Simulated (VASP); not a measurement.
Crystal: SrCl2.

```xyz
3
Lattice="4.2310 0.0000 0.0000 -2.1155 3.8168 0.0000 0.0000 0.0000 5.5961" Properties=species:S:1:pos:R:3 pbc="T T T"
Sr    0.0000    0.0000    0.0000
Cl    0.0000    2.5173    1.4332
Cl    2.1155    1.2995    4.1629
```

This cell differs from its parent crystal: uniaxial x strain -4.0%.

Base run:

- Program: VASP 6.6.1
- Functional: r2SCAN
- Potentials or basis: VASP PAW PBE potentials, release 64 (Sr_sv, Cl)
- Cutoff: 520 eV
- k mesh: 6 × 6 × 6
- Occupations: gaussian, width 0.01 eV
- Spin: no spin polarisation

Its results: band gap on the k mesh 5.86 eV (least direct gap 5.92 eV); pressure 1.7 GPa; largest force 0.012 eV/Å.

Q: The run is repeated on the same cell with these changes: functional from r2SCAN to PBE; occupations from gaussian, width 0.01 eV to fermi-dirac, width 0.02 eV. What comes out?

A: Band gap on the k mesh 5.28 eV; pressure 2.4 GPa; largest force 0.022 eV/Å.

Caveats: the PAW data sets were made with another functional, which shifts forces and pressure a little (at least some runs).

A k mesh can miss the band edges.

Wall time of the runs with 3 atoms in the input: PBE single point, 33 s; r2SCAN single point, 2.2 min. They ran on one MPI rank of Intel Xeon 6975P-C (Granite Rapids). Launch command: `mpirun -np 1 vasp_std > vasp.out`. Each time covers all that its run computed. The hosts were shared with other jobs.
